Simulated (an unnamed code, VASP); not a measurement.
**Nb2SnSe: VASP beside the unnamed code**

```
Nb Sn Se
1.0
     4.52421    0.00000    0.00000
     0.00000    4.52421    0.00000
     0.00000    0.00000    5.67573
Nb Sn Se
2 1 1
Direct
  0.00000 0.50000 0.34217
  0.50000 0.00000 0.65783
  0.00000 0.00000 0.00000
  0.00000 0.00000 0.50000
```

Alike in both runs: functional PBE; k mesh 3 × 3 × 3; occupations gaussian, width 0.15 eV; no spin polarisation.

The unnamed code relaxed the structure, and its values are those at the end. VASP's run is a single point on that final structure, the one shown.

|  | VASP | unnamed code |
| --- | --- | --- |
| version | VASP 6.6.1 | unnamed code |
| potentials or method | VASP PAW PBE potentials, release 64 (Nb_sv, Sn_d, Se) | scalar-relativistic, plane waves, PAW |
| plane-wave cutoff (eV) | 500 | 420 |
| valence electrons in the cell | 46 | 56 |

|  | VASP | unnamed code | unnamed code less VASP |
| --- | --- | --- | --- |
| gap on the k mesh at the Fermi level (eV) | none | none | - |
| pressure (GPa) | 0.0 | 0.0 | +0.06 |

A gap of «none» marks a metal or a gap that the smearing closes. With one functional, cell and mesh, what is left measures potentials, basis and numerics. VASP's potentials hold 46 valence electrons a cell and the unnamed code's 56, so a difference there can come from the potentials and not from the codes.

The k mesh is coarse, so the values compare programs but aren't converged.

Run times:

|  | VASP | unnamed code |
| --- | --- | --- |
| wall time | not given | 43 s |
| run on | 1 core | 1 thread |
| processor | Intel Xeon 8259CL | Intel Xeon at 2.5 GHz (Skylake/Cascade Lake) |
| launch command | `mpirun -np 1 vasp_std > vasp.out` | `dft run input.yaml --threads 1 --pin off --max-ram 2560MiB --backend cpu --events-out ev --progress --plain --runs-dir out` |

Each time is that of a single run on a shared host, so it is rough. The unnamed code's time covers its whole relaxation, of 9 steps. The unnamed code was a development build. These times show the scale of the cost.
